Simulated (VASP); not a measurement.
A run of VASP 6.6.1 is set up as follows.

Contents of INCAR:

```
ALGO = Normal
EDIFF = 1E-7
EDIFFG = -0.02
ENCUT = 450
GGA = PE
GGA_COMPAT = F
IBRION = 2
ISIF = 2
ISMEAR = -1
LASPH = T
LCHARG = F
LREAL = Auto
LWAVE = F
NELM = 120
NELMIN = 4
NSW = 90
PREC = Accurate
SIGMA = 0.01
```

Contents of KPOINTS:

```
k-points
0
Gamma
  1 1 1
```

POSCAR

```
Cd16Se15
1.0
    8.6804733300      0.0000000000      0.0000000000
   -4.3402366600      7.5175104200      0.0000000000
    0.0000000000      0.0000000000     14.1556764200
Cd Se
16 15
Direct
    0.3415602400      0.1715487900      0.2491392200
    0.1666666700      0.3333333300      0.4999827800
    0.3190938000      0.1594902200      0.7514799300
    0.1700108300      0.3399429100      1.0148656600
    0.3333333300      0.6666666700      0.2499827800
    0.1751286100      0.8250340700      0.4876589700
    0.3337785600      0.6673701000      0.7540384700
    0.1698061000      0.8307701700      1.0148214400
    0.8304622400      0.1718804600      0.2492858400
    0.6667670600      0.3336411500      0.5183165000
    0.8399388900      0.1592285000      0.7511481200
    0.6674199000      0.3342871500      0.9840258500
    0.8300670400      0.6593850100      0.2494455400
    0.6473666000      0.8239426700      0.4869129900
    0.8403269800      0.6812936100      0.7506607500
    0.6613823300      0.8309784100      1.0148106600
    0.3406659800      0.1703299200      0.4364374500
    0.3333330000      0.6666670000      0.4379530000
    0.3209577900      0.1608409000      0.9383265300
    0.1697779400      0.3397085900      0.6759642700
    0.1753436500      0.8261501000      0.2019627500
    0.3339469000      0.6674033200      0.9390658700
    0.1700158800      0.8304700800      0.6751670500
    0.8294928700      0.1702439800      0.4365580900
    0.6671428900      0.3340375500      0.1705190600
    0.8401116700      0.1606840200      0.9379921100
    0.6665294900      0.3334103400      0.7037883900
    0.8296038900      0.6597987900      0.4366603200
    0.6518765400      0.8264660800      0.2019133200
    0.8402016500      0.6803661100      0.9375530500
    0.6600454500      0.8303651300      0.6746147300
```

Potentials or basis: VASP PAW PBE potentials, release 64 (Cd, Se).

The run is started by

```sh
$ cat potpaw_PBE.64/Cd/POTCAR potpaw_PBE.64/Se/POTCAR > POTCAR
$ mpirun -np 1 vasp_gam > vasp.out
```

(1) Estimate the band gap on the k mesh.

(2) What does it give for the energy gained by relaxing?

## Answers

(1) 1.12 eV.

(2) 32.3 meV/atom.

Caveat: the k points lie up to 0.84 Å⁻¹ apart.

The PBE relaxation behind this (31 atoms in its input) took 1.8 h (wall time) on one MPI rank of Intel Xeon 8259CL. The host was shared with other jobs, which can slow a run.
